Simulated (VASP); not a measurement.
Wanted: the native input for a VASP 6.6.1 run.

| Quantity | Value |
| --- | --- |
| Task | single point |
| Functional | PBE |
| Potentials or basis | VASP PAW PBE potentials, release 64 (Ru_pv) |
| Cutoff | 520 eV |
| k mesh | 24 × 24 × 14 |
| Occupations | gaussian, width 0.15 eV |
| Spin | no spin polarisation |
| Dipole correction | no |
| Further INCAR settings | ALGO = Fast; EDIFF = 1e-07; NBANDS = 21 |

The structure of Ru lies in POSCAR:

```
Ru
1.0
    2.7200250909      0.0000000000      0.0000000000
   -1.3600125454      2.3556108276      0.0000000000
    0.0000000000      0.0000000000      4.2967694965
Ru
2
Direct
    0.3333333333      0.6666666667      0.2790916234
    0.6666666667      0.3333333333      0.7209083766
```

This cell differs from its parent crystal: atoms displaced along a vibrational mode.

One way to write it, as run:

INCAR

```
SYSTEM = Ru
PREC = Accurate
ENCUT = 520
EDIFF = 1E-7
ISMEAR = 0
SIGMA = 0.15
LREAL = .FALSE.
LASPH = .TRUE.
NELM = 80
ALGO = Fast
ISIF = 2
LWAVE = .FALSE.
LCHARG = .TRUE.
GGA = PE
LELF = .TRUE.
LVHAR = .TRUE.
NBANDS = 21
```

KPOINTS

```
regular mesh
0
G
  24 24 14
  0 0 0
```

Potentials or basis: VASP PAW PBE potentials, release 64 (Ru_pv).

Command:

```console
$ cat potpaw_PBE.64/Ru_pv/POTCAR > POTCAR
$ mpirun -np 1 vasp_std > vasp.out
```

It gave:

- Pressure: 11.4 GPa
- Largest force: 3.509 eV/Å
- Band gap on the k mesh: zero (bands 14 and 15 overlap by 2.63 eV)

Caveat: the cell differs from its parent crystal (atoms displaced along a vibrational mode); the stress differs along the axes, from 6 to 21 GPa; forces of over 1 eV/Å act on the atoms, so gaps and moduli don't describe the material at rest.

Wall time 7.3 min on 1 thread of Oxide Virtual Turin-like Processor, with other jobs on the host, peak memory 0.39 GiB.
